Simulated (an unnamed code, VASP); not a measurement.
# One calculation of MgSe, two programs

INCAR

```
SYSTEM = MgSe
ALGO     = Normal         ! electronic algorithm
EDIFF    = 1E-6           ! SCF threshold, eV
ENCUT    = 600            ! plane-wave cutoff, eV
GGA      = PE             ! functional
GGA_COMPAT= .FALSE.      
ISIF     = 2              ! what is computed and relaxed
ISMEAR   = 0              ! smearing method
LASPH    = .TRUE.         ! aspherical terms in the spheres
LCHARG   = .FALSE.        ! write CHGCAR
LREAL    = .FALSE.        ! projectors in reciprocal space
LWAVE    = .FALSE.        ! write WAVECAR
NBANDS   = 11             ! bands
NELM     = 120            ! most SCF steps
PREC     = Accurate       ! precision mode
SIGMA    = 0.026000000000000002 ! smearing width, eV
```

Contents of KPOINTS:

```
k-points
0
G
  8 8 8
  0 0 0
```

The input POSCAR:

```
MgSe
1.0
    0.0000000000      2.7255000000      2.7255000000
    2.7255000000      0.0000000000      2.7255000000
    2.7255000000      2.7255000000      0.0000000000
Se Mg
1 1
Direct
    0.5000000000      0.5000000000      0.5000000000
    0.0000000000      0.0000000000      0.0000000000
```

input.yaml

```yaml
crystal:
  lattice:
    - [0.0, 2.7255, 2.7255]
    - [2.7255, 0.0, 2.7255]
    - [2.7255, 2.7255, 0.0]
  atoms:
    - { symbol: Se, position: [0.5, 0.5, 0.5] }
    - { symbol: Mg, position: [0.0, 0.0, 0.0] }
hamiltonian:
  xc: pbe
  pseudopotentials: { kind: paw }
kpoints:
  mp_grid: { grid: [8, 8, 8] }
scf:
  occupations: { method: gaussian, width: 0.026 }
output:
  forces: true
  stress: true
  eigenvalues: true
```

Alike in both runs: task single point; functional PBE; k mesh 8 × 8 × 8; occupations gaussian, width 0.026 eV; no spin polarisation.

|  | VASP | unnamed code |
| --- | --- | --- |
| version | VASP 6.6.1 | unnamed code |
| potentials or method | VASP PAW PBE potentials, release 64 (Se, Mg) | unnamed-code PAW |
| plane-wave cutoff (eV) | 600 | 420 |
| valence electrons in the cell | 8 | 26 |

The unnamed code gave:

* gap on the k mesh at the Fermi level (eV): 1.82
* least direct gap on the mesh (eV): 2.61
* pressure (GPa): 2.0

Task: Estimate VASP's values.

Result: gap on the k mesh at the Fermi level (eV): 1.80; least direct gap on the mesh (eV): 2.60; pressure (GPa): 1.9.

The functional is the same, so the differences come from potentials, cutoffs and numerics. VASP's potentials hold 8 valence electrons a cell and the unnamed code's 26, so a difference there can come from the potentials and not from the codes.

How long it took:

- unnamed code: 0.76 s of wall time on 2 threads of an Arm Neoverse V2, started by `dft run input.yaml --threads 2 --pin off --max-ram 5632MiB --backend cpu --events-out ev --progress --plain --runs-dir out`.

Each run was timed once on a host shared with other jobs, which can slow it. A time includes anything else that the run computed. The unnamed code was a development build.
